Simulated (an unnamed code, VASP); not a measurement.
# La: VASP beside the unnamed code

The input INCAR:

```
PREC = Accurate ; ENCUT = 600
EDIFF = 1E-7 ; ISMEAR = -1
SIGMA = 0.05 ; LREAL = F
LASPH = T ; NELM = 60
ALGO = Normal ; ISIF = 3
LWAVE = F ; LCHARG = F
GGA = PE ; IBRION = 2
NSW = 100 ; EDIFFG = -0.005
```

KPOINTS

```
Automatic mesh
0
Gamma
  12 12 7
```

File POSCAR:

```
La
1.0
    3.4513664195      0.0000000000      0.0000000000
   -1.7256832097      2.9889709970      0.0000000000
    0.0000000000      0.0000000000      5.5912135996
La
2
Direct
    0.3333333333      0.6666666667      0.2500000000
    0.6666666667      0.3333333333      0.7500000000
```

Input for the unnamed code:

```yaml
crystal:
  lattice:
    - [3.4513664195, 0.0, 0.0]
    - [-1.7256832097, 2.988970997, 0.0]
    - [0.0, 0.0, 5.5912135996]
  atoms:
    - { symbol: La, position: [0.3333333333, 0.6666666667, 0.25] }
    - { symbol: La, position: [0.6666666667, 0.3333333333, 0.75] }
kpoints:
  mp_grid: { grid: [12, 12, 7] }
scf:
  occupations: { method: fermi_dirac, width: 0.05 }
hamiltonian:
  xc: pbe
  pseudopotentials: { kind: paw }
output:
  forces: true
  stress: true
  write_density: true
  write_potential: true
  elf: true
  volumetric_format: npy
relax:
  f_tol: 0.005
  max_steps: 80
  cell: {}
```

Alike in both runs: task relaxation of cell and atoms; functional PBE; k mesh 12 × 12 × 7; occupations fermi-dirac, width 0.05 eV; no spin polarisation.

|  | VASP | unnamed code |
| --- | --- | --- |
| version | VASP 6.6.1 | unnamed code |
| potentials or method | VASP PAW PBE potentials, release 64 (La) | PAW with the unnamed code's default frozen-core files, scalar-relativistic |
| plane-wave cutoff (eV) | 600 | 420 |
| valence electrons in the cell | 22 | 22 |

```csv
,VASP,unnamed code,unnamed code less VASP
relaxed volume (Å³/atom),37.74,37.65,-0.089
relaxed length of the cell vector where the two differ most in proportion (Å),6.083,6.076,-0.0065
```

Neither program's run includes spin-orbit coupling. Noted on VASP's run: the volume moved by over 15 %.

How long it took:

|  | VASP | unnamed code |
| --- | --- | --- |
| wall time | not given | 47 s |
| run on | 1 core | 1 thread |
| processor | virtual AMD Turin | not recorded |
| launch command | `mpirun -np 1 vasp_std > vasp.out` | `dft run input.yaml --threads 1 --pin off --max-ram 2048MiB --backend cpu --events-out ev --progress --plain --runs-dir out` |

Each run was timed once on a host shared with other jobs, which can slow it. The unnamed code's time covers its whole relaxation, of 9 steps. The unnamed code was a development build.
